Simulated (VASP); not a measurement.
Runs of VASP 6.6.1 on HgS. The structure is that of space group P3_221 (No. 154), or close to it. The cells are those of the table. 

| cell | gap on the mesh (eV) | pressure (GPa) | largest force (eV/Å) |
| --- | --- | --- | --- |
| a = 4.182, b = 4.182, c = 9.580 Å, angles 90.0, 90.0, 120.0°, 6 atoms | 1.38 | 2.8 | 0.19 |
| a = 4.108, b = 4.108, c = 9.411 Å, angles 90.0, 90.0, 120.0°, 6 atoms | 1.55 | 6.9 | 0.67 |
| a = 4.031, b = 4.031, c = 9.236 Å, angles 90.0, 90.0, 120.0°, 6 atoms | 1.74 | 12.5 | 1.28 |
| a = 4.070, b = 4.070, c = 9.324 Å, angles 90.0, 90.0, 120.0°, 6 atoms | 1.64 | 9.5 | 0.96 |
| a = 4.145, b = 4.145, c = 9.496 Å, angles 90.0, 90.0, 120.0°, 6 atoms | (b) | 4.6 | 0.42 |
| a = 4.217, b = 4.217, c = 9.662 Å, angles 90.0, 90.0, 120.0°, 6 atoms | 1.30 | 1.1 | 0.05 |
| a = 4.253, b = 4.253, c = 9.743 Å, angles 90.0, 90.0, 120.0°, 6 atoms | 1.23 | (a) | 0.20 |

Alike in all rows: task single point; level PBE; potentials or basis VASP PAW PBE potentials, release 64 (Hg, S); no spin polarisation; k mesh 5 × 5 × 2; cutoff (eV) 500; smearing gaussian 0.01 eV.

Question: Fill in the values left out.

Answer: (a) -0.3; (b) 1.47.

Caveats: spin-orbit coupling is left out, which moves the levels of the heavy elements; the cell stands under pressure (at least some runs); an odd mesh through Γ misses points on the zone boundary, where band edges can lie (at least some runs); forces of over 1 eV/Å act on the atoms, so gaps and moduli don't describe the material at rest (at least some runs).

A k mesh can miss the band edges, and the runs leave out spin-orbit coupling on Hg.

Run times: 7 timed runs behind this (PBE single point; inputs of 6 atoms) needed 35 to 45 s of wall time each (median 39 s), on one MPI rank of Intel Xeon Platinum 8124M (Skylake/Cascade Lake). Launch command: `mpirun -np 1 vasp_std > vasp.out`. The hosts were shared with other jobs, which can slow a run.
